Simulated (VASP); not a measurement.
# SrAgSbSe (P4/nmm) in VASP: single point with HSE06

Aim: the single point of SrAgSbSe with HSE06.

Everything below comes from runs of VASP 6.6.1. Logs are shortened: lines on timing, memory, paths and dates and some standing lists are left out, and cuts for length are marked.

## (1) The cell of the first run

The structure is tetragonal, space group P4/nmm (No. 129). The conventional cell has a = 4.444 Å, b = 4.444 Å, c = 9.670 Å, α = 90.00°, β = 90.00°, γ = 90.00°. Within 3.6 Å of Sb (site symmetry -4m2) lie 4 Se at 2.77 Å and 4 Sb at 3.14 Å. Sr (site symmetry 4mm) has 4 Ag at 2.71 Å and 4 Se at 3.54 Å within 3.6 Å. Within 3.6 Å of Se (site symmetry 4mm) lie 4 Sb at 2.77 Å and 4 Sr at 3.54 Å. Ag (site symmetry -4m2) has 4 Sr at 2.71 Å and 4 Ag at 3.14 Å within 3.6 Å.

## (2) Single point, HSE06

File POSCAR:

```
SrAgSbSe
1.0
    4.4436000000      0.0000000000      0.0000000000
    0.0000000000      4.4436000000      0.0000000000
    0.0000000000      0.0000000000      9.6702700000
Sb Sr Se Ag
2 2 2 2
Direct
    0.2500000000      0.7500000000      0.5000000000
    0.7500000000      0.2500000000      0.5000000000
    0.2500000000      0.2500000000      0.1601000000
    0.7500000000      0.7500000000      0.8399000000
    0.2500000000      0.2500000000      0.6708000000
    0.7500000000      0.7500000000      0.3292000000
    0.2500000000      0.7500000000      0.0000000000
    0.7500000000      0.2500000000      0.0000000000
```

File INCAR.step1:

```
PREC = Accurate
ENCUT = 520
EDIFF = 1E-5
ISMEAR = -1
SIGMA = 0.1
LREAL = F
LASPH = T
NELM = 80
ALGO = Normal
ISIF = 2
LWAVE = T
LCHARG = F
GGA = PE
NBANDS = 42
```

File INCAR.step2:

```
PREC = Accurate
ENCUT = 520
EDIFF = 1E-6
ISMEAR = -1
SIGMA = 0.1
LREAL = F
LASPH = T
NELM = 80
ALGO = Normal
ISIF = 2
LWAVE = F
LCHARG = F
GGA = PE
LHFCALC = T
HFSCREEN = 0.2079
PRECFOCK = Fast
ISTART = 1
NBANDS = 42
```

File KPOINTS:

```
regular mesh
0
Gamma
  3 3 1
```

Potentials or basis: VASP PAW PBE potentials, release 64 (Sb, Sr_sv, Se, Ag).

Run with:

```console
$ cat potpaw_PBE.64/Sb/POTCAR potpaw_PBE.64/Sr_sv/POTCAR potpaw_PBE.64/Se/POTCAR potpaw_PBE.64/Ag/POTCAR > POTCAR
$ cp INCAR.step1 INCAR
$ mpirun -np 1 vasp_std > vasp.out
$ cp INCAR.step2 INCAR
$ mpirun -np 1 vasp_std > vasp.out
```

OUTCAR:

```text
PREC = Accurate
   ENCUT = 520
   EDIFF = 1E-6
   ISMEAR = -1
   LREAL = F
   LASPH = T
   NELM = 80
   ISIF = 2
   GGA = PE
   LHFCALC = T
   HFSCREEN = 0.2079
   PRECFOCK = Fast
   ISTART = 1

 ion  position               nearest neighbor table
   1  0.250  0.750  0.500-   5 2.77   6 2.77   5 2.77   6 2.77   2 3.14   2 3.14   2 3.14   2 3.14
                             3 3.97   4 3.97   3 3.97   4 3.97
   2  0.750  0.250  0.500-   5 2.77   6 2.77   6 2.77   5 2.77   1 3.14   1 3.14   1 3.14   1 3.14
                             3 3.97   3 3.97   4 3.97   4 3.97
   3  0.250  0.250  0.160-   7 2.71   8 2.71   7 2.71   8 2.71   6 3.54   6 3.54   6 3.54   6 3.54
                             2 3.97   1 3.97   2 3.97   1 3.97   4 4.41   4 4.41   4 4.41   4 4.41
   4  0.750  0.750  0.840-   7 2.71   8 2.71   8 2.71   7 2.71   5 3.54   5 3.54   5 3.54   5 3.54
                             1 3.97   2 3.97   2 3.97   1 3.97   3 4.41   3 4.41   3 4.41   3 4.41
   5  0.250  0.250  0.671-   1 2.77   2 2.77   1 2.77   2 2.77   4 3.54   4 3.54   4 3.54   4 3.54

   6  0.750  0.750  0.329-   1 2.77   2 2.77   2 2.77   1 2.77   3 3.54   3 3.54   3 3.54   3 3.54

   7  0.250  0.750  0.000-   3 2.71   4 2.71   3 2.71   4 2.71   8 3.14   8 3.14   8 3.14   8 3.14

   8  0.750  0.250  0.000-   3 2.71   4 2.71   4 2.71   3 2.71   7 3.14   7 3.14   7 3.14   7 3.14

  LATTYP: Found a simple tetragonal cell.
 ALAT       =     4.4436000000
 C/A-ratio  =     2.1762242326

  Lattice vectors:

 A1 = (   4.4436000000,   0.0000000000,   0.0000000000)
 A2 = (   0.0000000000,   4.4436000000,   0.0000000000)
 A3 = (   0.0000000000,   0.0000000000,   9.6702700000)

Analysis of symmetry for initial positions (statically):
=====================================================================
 Subroutine PRICEL returns:
 Original cell was already a primitive cell.

 Routine SETGRP: Setting up the symmetry group for a
 simple tetragonal supercell.

 Subroutine GETGRP returns: Found 16 space group operations
 (whereof  4 operations were pure point group operations)
 out of a pool of 16 trial point group operations.

The static configuration has the point symmetry C_2h.
 The point group associated with its full space group is D_4h.

Analysis of symmetry for dynamics (positions and initial velocities):
=====================================================================
 Subroutine PRICEL returns:
 Original cell was already a primitive cell.

 Routine SETGRP: Setting up the symmetry group for a
 simple tetragonal supercell.

 Subroutine GETGRP returns: Found 16 space group operations
 (whereof  4 operations were pure point group operations)
 out of a pool of 16 trial point group operations.

The dynamic configuration has the point symmetry C_2h.
 The point group associated with its full space group is D_4h.

 Subroutine INISYM returns: Found 16 space group operations
 (whereof  4 operations are pure point group operations),
 and found     1 'primitive' translations

----------------------------------------------------------------------------------------

                                     Primitive cell

  volume of cell :     190.9451

  direct lattice vectors                    reciprocal lattice vectors
     4.443600000  0.000000000  0.000000000     0.225042758  0.000000000  0.000000000
     0.000000000  4.443600000  0.000000000     0.000000000  0.225042758  0.000000000
     0.000000000  0.000000000  9.670270000     0.000000000  0.000000000  0.103409729

  length of vectors
     4.443600000  4.443600000  9.670270000     0.225042758  0.225042758  0.103409729

  position of ions in fractional coordinates (direct lattice)
     0.250000000  0.750000000  0.500000000
     0.750000000  0.250000000  0.500000000
     0.250000000  0.250000000  0.160100000
     0.750000000  0.750000000  0.839900000
     0.250000000  0.250000000  0.670800000
     0.750000000  0.750000000  0.329200000
     0.250000000  0.750000000  0.000000000
     0.750000000  0.250000000  0.000000000

  ion indices of the primitive-cell ions
   primitive index   ion index
                 1           1
                 2           2
                 3           3
                 4           4
                 5           5
                 6           6
                 7           7
                 8           8

----------------------------------------------------------------------------------------

 KPOINTS: regular mesh

Automatic generation of k-mesh.
 Grid dimensions read from file:
 generate k-points for:    3    3    1

 Generating k-lattice:

  Cartesian coordinates                     Fractional coordinates (reciprocal lattice)
     0.075014253  0.000000000  0.000000000     0.333333333  0.000000000  0.000000000
     0.000000000  0.075014253  0.000000000     0.000000000  0.333333333  0.000000000
     0.000000000  0.000000000  0.103409729     0.000000000  0.000000000  1.000000000

  Length of vectors
     0.075014253  0.075014253  0.103409729

  Shift w.r.t. Gamma in fractional coordinates (k-lattice)
     0.000000000  0.000000000  0.000000000

 Subroutine IBZKPT returns following result:
 ===========================================

 Found      3 irreducible k-points:

 Following reciprocal coordinates:
            Coordinates               Weight
  0.000000  0.000000  0.000000      1.000000
  0.333333  0.000000  0.000000      4.000000
  0.333333  0.333333  0.000000      4.000000
   k-points           NKPTS =      3   k-points in BZ     NKDIM =      9   number of bands    NBANDS=     42
   number of dos      NEDOS =    301   number of ions     NIONS =      8
   total plane-waves  NPLWV =  93312
   dimension x,y,z NGX =    36 NGY =   36 NGZ =   72
   dimension x,y,z NGXF=    72 NGYF=   72 NGZF=  144
   ions per type =               2   2   2   2
   NGX,Y,Z   is equivalent  to a cutoff of  13.47, 13.47, 12.38 a.u.
   NGXF,Y,Z  is equivalent  to a cutoff of  26.94, 26.94, 24.76 a.u.
 SYSTEM =  unknown system
   PREC   = accura    normal or accurate (medium, high low for compatibility)
   ISTART =      1    job   : 0-new  1-cont  2-samecut
   ICHARG =      0    charge: 1-file 2-atom 10-const
   ISPIN  =      1    spin polarized calculation?
   LNONCOLLINEAR =      F non collinear calculations
   LSORBIT =      F    spin-orbit coupling
   LASPH  =      T    aspherical Exc in radial PAW
   ENCUT  =  520.0 eV  38.22 Ry    6.18 a.u.   8.26  8.26 17.98*2*pi/ulx,y,z
   NELM   =     80;   NELMIN=  2; NELMDL=  0     # of ELM steps
   EDIFF  = 0.1E-05   stopping-criterion for ELM
   LREAL  =      F    real-space projection
   EDIFFG = 0.1E-04   stopping-criterion for IOM
   NSW    =      0    number of steps for IOM
   IBRION =     -1    ionic relax: 0-MD 1-quasi-New 2-CG
   NFREE  =      0    steps in history (QN), initial steepest desc. (CG)
   ISIF   =      2    stress and relaxation
   ISYM   =      3    0-nonsym 1-usesym 2-fastsym
   POTIM  = 0.5000    time-step for ionic-motion
   TEBEG  =    0.0;   TEEND  =   0.0 temperature during run
   PSTRESS=    0.0 pullay stress
   NELECT =      64.0000    total number of electrons
   NUPDOWN=      -1.0000    fix difference up-down
   EMIN   =  10.00;   EMAX   =-10.00  energy-range for DOS
   EFERMI =   0.00;   METHOD = LEGACY
   ISMEAR =    -1;   SIGMA  =   0.10  broadening in eV -4-tet -1-fermi 0-gaus
   EFERMI_NEDOS =   21; number of points for ismear=-14 and -15
   IALGO  =     38    algorithm
   IMIX   =      1    mixing-type and parameters
     AMIX     =   0.40;   BMIX     =  1.00
     AMIX_MAG =   1.60;   BMIX_MAG =  1.00
  volume/ion in A,a.u.               =      23.87       161.07
  Fermi-wavevector in a.u.,A,eV,Ry     =   1.137187  2.148972 17.594984  1.293195
  Thomas-Fermi vector in A             =   2.273892
   LORBIT       =      0    0 simple, 1 ext, 2 COOP (PROOUT), +10 PAW based schemes
   GGA     = PE    functional components
   LHFCALC =     T    Hartree Fock is set to
   PRECFOCK=fast      Normal, Fast or Accurate (Low or Medium for compatibility)
   ENCUT4O =  -1.0   cutoff for four orbital integrals eV
   NKREDX  =     1    reduce k-point grid by
   NKREDY  =     1    reduce k-point grid by
   NKREDZ  =     1    reduce k-point grid by
   AEXX    =    0.2500 exact exchange contribution
   HFSCREEN=    0.2079 screening length (either q_TF or 0.3 A-1)
   HFSCREENC=   0.2079 screening length for correlation (either q_TF or 0.3 A-1)
   ENCUTFOCK=  -1.0 apply spherical cutoff to Coloumb kernel
   IVDW    =     0    specifies the selected vdW correction
   LEPSILON=     F    determine dielectric tensor
   LRPA    =     F    only Hartree local field effects (RPA)
 non-spin polarized calculation
  energy-cutoff  :      520.00
  volume of cell :      190.95
 maximum number of plane-waves:      5151
 NGX is ok and might be reduce to    36

 number of electron      63.9999998 magnetization

 Free energy of the ion-electron system (eV)
  ---------------------------------------------------
  ext. energy  EPLUGINS =         0.00000000
  ---------------------------------------------------
  free energy    TOTEN  =       -24.01307839 eV

  energy without entropy =      -23.89037045  energy(sigma->0) =      -23.95172442

 E-fermi :   6.7226     XC(G=0):  -8.4194

 val. band max:        6.4762744885   @ k =   0.3333   0.0000   0.0000
 cond. band min:       6.8403883905   @ k =   0.0000   0.0000   0.0000
 fundamental gap:      0.3641139021
 Fermi energy:         6.7225866263

 k-point     1 :       0.0000    0.0000    0.0000
  band No.  band energies     occupation
      1     -31.8721      2.00000
      2     -31.8605      2.00000
      3     -12.9243      2.00000
      4     -12.8157      2.00000
      5     -12.7800      2.00000
      6     -12.7800      2.00000
[... 34 lines left out ...]
     41      10.4997      0.00000
     42      11.3902      0.00000

 k-point     2 :       0.3333    0.0000    0.0000
  band No.  band energies     occupation
      1     -31.8659      2.00000
      2     -31.8601      2.00000
      3     -12.8894      2.00000
      4     -12.8752      2.00000
      5     -12.8335      2.00000
      6     -12.7869      2.00000
[... 34 lines left out ...]
     41      10.8668      0.00000
     42      10.8693      0.00000

 k-point     3 :       0.3333    0.3333    0.0000
  band No.  band energies     occupation
      1     -31.8612      2.00000
      2     -31.8583      2.00000
      3     -12.8945      2.00000
      4     -12.8749      2.00000
      5     -12.8217      2.00000
      6     -12.8069      2.00000
[... 34 lines left out ...]
     41      11.1924      0.00000
     42      11.5131      0.00000

------------------------ aborting loop because EDIFF is reached ----------------------------------------

  FORCE on cell =-STRESS in cart. coord.  units (eV):
  Direction    XX          YY          ZZ          XY          YZ          ZX
  --------------------------------------------------------------------------------------
  -------------------------------------------------------------------------------------
  Total       18.3750839     18.3750839     28.4843435     -0.0000000      0.0000000      0.0000000
  in kB      154.1811913    154.1811913    239.0057122     -0.0000000      0.0000000      0.0000000
  external PRESSURE =     182.4560316 kB  Pullay stress =       0.0000000 kB

 VOLUME and BASIS-vectors are now :
 -----------------------------------------------------------------------------
  energy-cutoff  :      520.00
  volume of cell :      190.95
      direct lattice vectors                 reciprocal lattice vectors
     4.443600000  0.000000000  0.000000000     0.225042758  0.000000000  0.000000000
     0.000000000  4.443600000  0.000000000     0.000000000  0.225042758  0.000000000
     0.000000000  0.000000000  9.670270000     0.000000000  0.000000000  0.103409729

 POSITION                                       TOTAL-FORCE (eV/Angst)
 -----------------------------------------------------------------------------------
      1.11090      3.33270      4.83514         0.000000     -0.000000      0.000000
      3.33270      1.11090      4.83514         0.000000      0.000000      0.000000
      1.11090      1.11090      1.54821         0.000000      0.000000      5.047046
      3.33270      3.33270      8.12206         0.000000      0.000000     -5.047046
      1.11090      1.11090      6.48682         0.000000      0.000000      4.900611
      3.33270      3.33270      3.18345         0.000000      0.000000     -4.900611
      1.11090      3.33270      0.00000        -0.000000      0.000000      0.000000
      3.33270      1.11090      0.00000        -0.000000     -0.000000      0.000000
 -----------------------------------------------------------------------------------
    total drift:                               -0.000003      0.000008      0.000001

  FREE ENERGIE OF THE ION-ELECTRON SYSTEM (eV)
  ---------------------------------------------------
  free  energy   TOTEN  =       -24.0130783853 eV

  energy  without entropy=      -23.8903704524  energy(sigma->0) =      -23.95172442
```

Run time: 4.7 min. Hardware: 1 thread of Intel Xeon 6975P-C (Granite Rapids), shared host; peak memory 0.43 GiB.

What came out:

```yaml
Free_energy: -24.0131 eV
Pressure: 18.2 GPa
Largest_force: 5.047 eV/Å
Band_gap_on_the_k_mesh: zero (filled and empty bands touch)
```

Forces in eV/Å, atoms in the order of the input:
```
Sb   0.000  0.000  0.000
Sb   0.000  0.000  0.000
Sr   0.000  0.000  5.047
Sr   0.000  0.000 -5.047
Se   0.000  0.000  4.901
Se   0.000  0.000 -4.901
Ag   0.000  0.000  0.000
Ag   0.000  0.000  0.000
```

Caveat: the k points lie up to 0.65 Å⁻¹ apart; the PAW data sets were made with another functional, which shifts forces and pressure a little; spin-orbit coupling is left out, which moves the levels of the heavy elements.

The gap in the log of VASP goes by the Fermi energy; the results here count the filled bands.